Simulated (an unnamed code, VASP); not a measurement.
## Two plane-wave programs on Rh

```
Rh
1.0
     0.00000    1.99663    1.94909
     1.99663    0.00000    1.94909
     1.99663    1.99663    0.00000
Rh
1
Direct
  0.00000 0.00000 0.00000
```

Change from the starting cell: strain +0.050 along x and y, +0.025 along z, atoms carried along.

Alike in both runs: task single point; functional PBE; k mesh 22 × 22 × 22; occupations gaussian, width 0.15 eV; no spin polarisation.

|  | VASP | unnamed code |
| --- | --- | --- |
| version | VASP 6.6.1 | unnamed code |
| potentials or method | VASP PAW PBE potentials, release 64 (Rh_pv) | scalar-relativistic, plane waves, PAW |
| plane-wave cutoff (eV) | 520 | 420 |
| valence electrons in the cell | 15 | 17 |

The unnamed code gave:

| Property | Result |
| --- | --- |
| gap on the k mesh at the Fermi level (eV) | none |
| pressure (GPa) | -19.8 |
| traceless stress, the component that is largest in VASP (GPa) | 2.68 |

Which values does VASP return?

gap on the k mesh at the Fermi level (eV): none; pressure (GPa): -19.8; traceless stress, the component that is largest in VASP (GPa): 2.67.

A gap of «none» marks a metal or a gap that the smearing closes. The functional is the same, so the differences come from potentials, cutoffs and numerics. VASP's potentials hold 15 valence electrons a cell and the unnamed code's 17, so a difference there can come from the potentials and not from the codes.

Cost of the runs:

|  | VASP | unnamed code |
| --- | --- | --- |
| wall time | not given | 5.5 s |
| run on | 1 core | 1 thread |
| processor | Intel Xeon 6975P-C (Granite Rapids) | Intel Xeon Platinum 8488C (Sapphire Rapids) |
| launch command | `mpirun -np 1 vasp_std > vasp.out` | `dft run input.yaml --threads 1 --pin off --max-ram 2560MiB --backend cpu --events-out ev --progress --plain --runs-dir out` |

Each run was timed once on a shared host, so it is rough. A run may also have computed things that aren't shown. The unnamed code was a development build.
